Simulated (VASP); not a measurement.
A run of VASP 6.6.1 is set up as follows.

File INCAR:

```
  PREC = Accurate
  ENCUT = 500
  EDIFF = 1E-6
  ISMEAR = 0
  SIGMA = 0.05
  LREAL = F
  LASPH = T
  NELM = 120
  ALGO = Normal
  ISIF = 2
  LWAVE = F
  LCHARG = F
  GGA = PE
  IVDW = 12
  NBANDS = 60
  GGA_COMPAT = F
```

File KPOINTS:

```
regular mesh
0
Gamma
  7 5 2
```

File POSCAR:

```
ZrS2
1.0
    1.8177468622     -3.1484299206      0.0000000000
    0.0000000000      0.0000000000     -5.7220639572
   11.3609178887      5.5097523612     -2.1457739840
Zr S
4 8
Direct
    0.4687500000     -0.0468750000      0.1250000000
   -0.0937500000     -0.1406250000      0.3750000000
    0.3437500000     -0.2343750000      0.6250000000
   -0.2187500000     -0.3281250000      0.8750000000
    0.2604166667      0.3854063549      0.9583333333
   -0.0520833333      0.6666563549      0.2083333333
    0.3854166667      0.5729063549      0.4583333333
   -0.1770833333      0.4791563549      0.7083333333
    0.9895833333      0.2395936451      0.0416666667
    0.4270833333      0.1458436451      0.2916666667
   -0.1354166667      0.0520936451      0.5416666667
    0.3020833333     -0.0416563549      0.7916666667
```

Potentials or basis: VASP PAW PBE potentials, release 64 (Zr_sv, S).

Run with:

```sh
$ cat potpaw_PBE.64/Zr_sv/POTCAR potpaw_PBE.64/S/POTCAR > POTCAR
$ mpirun -np 1 vasp_std > vasp.out
```

Q: Predict the dispersion energy per atom.

A: -0.363 eV.

Q: What does it give for the pressure?

A: 8.1 GPa.

Stress tensor (GPa, compression positive):
```
 1.61  5.87  7.17
 5.87 16.57  9.95
 7.17  9.95  6.06
```

Caveat: the cell differs from its parent crystal (the part above a cut slid along it); the stress differs along the axes, from 2 to 17 GPa.

The PBE+D3(BJ) single point behind this (12 atoms in its input) took 8.4 min (wall time) on one MPI rank of virtual AMD Turin. The host was shared with other jobs, which can slow a run.
